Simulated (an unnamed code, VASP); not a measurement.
**One calculation of Au, two programs**

The input INCAR:

```
SYSTEM = Au
ALGO = Normal ; EDIFF = 1E-6
ENCUT = 520 ; GGA = CA
ISIF = 2 ; ISMEAR = -1
LASPH = .TRUE. ; LCHARG = .FALSE.
LREAL = .FALSE. ; LWAVE = .FALSE.
NBANDS = 12 ; NELM = 80
PREC = Accurate ; SIGMA = 0.1
```

KPOINTS

```
k-points
0
G
  22 22 22
  0 0 0
```

Contents of POSCAR:

```
Au
1.0
    0.0000000000      2.0755300951      2.0755300951
    2.0755300951      0.0000000000      2.0755300951
    2.0755300951      2.0755300951      0.0000000000
Au
1
Direct
    0.0000000000      0.0000000000      0.0000000000
```

Input for the unnamed code:

```yaml
crystal:
  lattice:
    - [0.0, 2.0755300951, 2.0755300951]
    - [2.0755300951, 0.0, 2.0755300951]
    - [2.0755300951, 2.0755300951, 0.0]
  atoms:
    - { symbol: Au, position: [0.0, 0.0, 0.0] }
hamiltonian:
  xc: lda
  pseudopotentials:
    kind: paw
    paw:
      Au: "pseudopotentials/Au.paw"
basis:
  ecutwfc: 420
  fft_grid_basis: typed
kpoints:
  mp_grid: { grid: [22, 22, 22], shift: [0, 0, 0] }
magnetization:
  spin_polarized: false
scf:
  occupations: { method: fermi_dirac, width: 0.1 }
output:
  stress: true
```

Alike in both runs: task single point; functional LDA; k mesh 22 × 22 × 22; occupations fermi-dirac, width 0.1 eV; no spin polarisation.

|  | VASP | unnamed code |
| --- | --- | --- |
| version | VASP 6.6.1 | unnamed code |
| potentials or method | VASP PAW LDA potentials, release 64 (Au), cutoff 520 eV | plane waves (420 eV) with PAW, scalar-relativistic |
| valence electrons in the cell | 11 | 19 |

|  | VASP | unnamed code | unnamed code less VASP |
| --- | --- | --- | --- |
| pressure (GPa) | -11.4 | -11.8 | -0.39 |

LDA's correlation is that of Perdew and Zunger in VASP and of Perdew and Wang (1992) in the unnamed code. VASP's potentials hold 11 valence electrons a cell and the unnamed code's 19, so a difference there can come from the potentials and not from the codes.

Neither program's run includes spin-orbit coupling.
